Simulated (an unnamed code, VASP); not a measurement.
Al3Cu: VASP beside the unnamed code

```
Al Cu
1.0
     2.93442    0.00000    0.00000
     0.00000    2.93442    0.00000
     0.00000    0.00000    6.82226
Al Cu
3 1
Direct
  0.00000 0.00000 0.50000
  0.50000 0.50000 0.22069
  0.50000 0.50000 0.77931
  0.00000 0.00000 0.00000
```

Alike in both runs: task single point; functional PBEsol; k mesh 18 × 18 × 8; occupations gaussian, width 0.15 eV; no spin polarisation.

|  | VASP | unnamed code |
| --- | --- | --- |
| version | VASP 6.6.1 | unnamed code |
| potentials or method | VASP PAW PBE potentials, release 64 (Al, Cu) | scalar-relativistic, plane waves, PAW |
| plane-wave cutoff (eV) | 520 | 420 |
| valence electrons in the cell | 20 | 28 |

|  | VASP | unnamed code | unnamed code less VASP |
| --- | --- | --- | --- |
| gap on the k mesh at the Fermi level (eV) | none | none | - |
| pressure (GPa) | 0.9 | 0.6 | -0.32 |
| traceless stress, the component that is largest in VASP (GPa) | 4.86 | 4.93 | +0.070 |
| rms of the force components (eV/Å) | 0.015 | 0.008 | -0.0071 |

VASP's potentials were made for PBE, not for PBEsol. Atom by atom the forces differ by 0.007 eV/Å (rms over components). A gap of «none» marks a metal or a gap that the smearing closes. VASP's potentials hold 20 valence electrons a cell and the unnamed code's 28, so a difference there can come from the potentials and not from the codes.

Time and hardware:

|  | VASP | unnamed code |
| --- | --- | --- |
| wall time | not given | 26 s |
| run on | 1 core | 1 thread |
| processor | Intel Xeon Platinum 8488C (Sapphire Rapids) | Arm Neoverse N1 |
| launch command | `mpirun -np 1 vasp_std > vasp.out` | `dft run input.yaml --threads 1 --pin off --max-ram 2560MiB --backend cpu --events-out ev --progress --plain --runs-dir out` |

Each run was timed once on a shared host, so it is rough. A time includes anything else that the run computed. The unnamed code was a development build.
